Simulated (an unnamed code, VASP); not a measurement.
## HgTe: VASP beside the unnamed code

POSCAR

```
HgTe
1.0
    4.8346668713      0.0000000000      0.0000000000
   -2.4173334357      4.1869437336      0.0000000000
    0.0000000000      0.0000000000     10.8244694810
Hg Te
3 3
Direct
    0.3161420000      0.3161420000      0.0000000000
    0.0000000000      0.6838580000      0.6666666667
    0.6838580000      0.0000000000      0.3333333333
    0.4855710000      0.4855710000      0.5000000000
    0.0000000000      0.5144290000      0.1666666667
    0.5144290000      0.0000000000      0.8333333333
```

File INCAR.step1:

```
PREC = Accurate
ENCUT = 550
ISMEAR = 0
SIGMA = 0.01
LREAL = F
LASPH = T
NELM = 120
NBANDS = 36
GGA = PE
ALGO = Normal
EDIFF = 1E-5
LWAVE = T
LCHARG = F
GGA_COMPAT = F
```

The input INCAR.step2:

```
PREC = Accurate
ENCUT = 550
EDIFF = 1E-6
ISMEAR = 0
SIGMA = 0.01
LREAL = F
LASPH = T
NELM = 120
ALGO = Normal
ISIF = 2
LWAVE = F
LCHARG = F
METAGGA = R2SCAN
LMIXTAU = T
NBANDS = 36
ISTART = 1
GGA_COMPAT = F
```

File KPOINTS:

```
Automatic mesh
0
Gamma
  6 6 2
```

Input for the unnamed code:

```yaml
crystal:
  lattice:
    - [4.8346668713067, 0.0, 0.0]
    - [-2.41733343565335, 4.186943733554769, 0.0]
    - [0.0, 0.0, 10.824469480995862]
  atoms:
    - { symbol: Hg, position: [0.316142, 0.316142, 0.0] }
    - { symbol: Hg, position: [0.0, 0.683858, 0.6666666666666666] }
    - { symbol: Hg, position: [0.683858, 0.0, 0.3333333333333333] }
    - { symbol: Te, position: [0.485571, 0.485571, 0.5] }
    - { symbol: Te, position: [0.0, 0.514429, 0.16666666666666666] }
    - { symbol: Te, position: [0.514429, 0.0, 0.8333333333333334] }
basis:
  ecutwfc: 500.0
kpoints:
  mp_grid:
    grid: [6, 6, 2]
hamiltonian:
  xc: r2scan
scf:
  occupations:
    method: fixed
output:
  stress: true
```

Alike in both runs: task single point; functional r2SCAN; k mesh 6 × 6 × 2; no spin polarisation.

|  | VASP | unnamed code |
| --- | --- | --- |
| version | VASP 6.6.1 | unnamed code |
| potentials or method | VASP PAW PBE potentials, release 64 (Hg, Te), cutoff 550 eV | plane waves, PAW |
| occupations | gaussian, width 0.01 eV | fixed |
| valence electrons in the cell | 54 | 108 |

VASP gave:

- pressure (GPa): -3.7
- traceless stress, the component that is largest in VASP (GPa): -0.58

Problem. What did the unnamed code give for the same quantities?

Solution. Pressure (GPa): -3.8; traceless stress, the component that is largest in VASP (GPa): -0.59.

VASP's potentials were made for PBE, not for r2SCAN. VASP's potentials hold 54 valence electrons a cell and the unnamed code's 108, so a difference there can come from the potentials and not from the codes.

Neither program's run includes spin-orbit coupling.
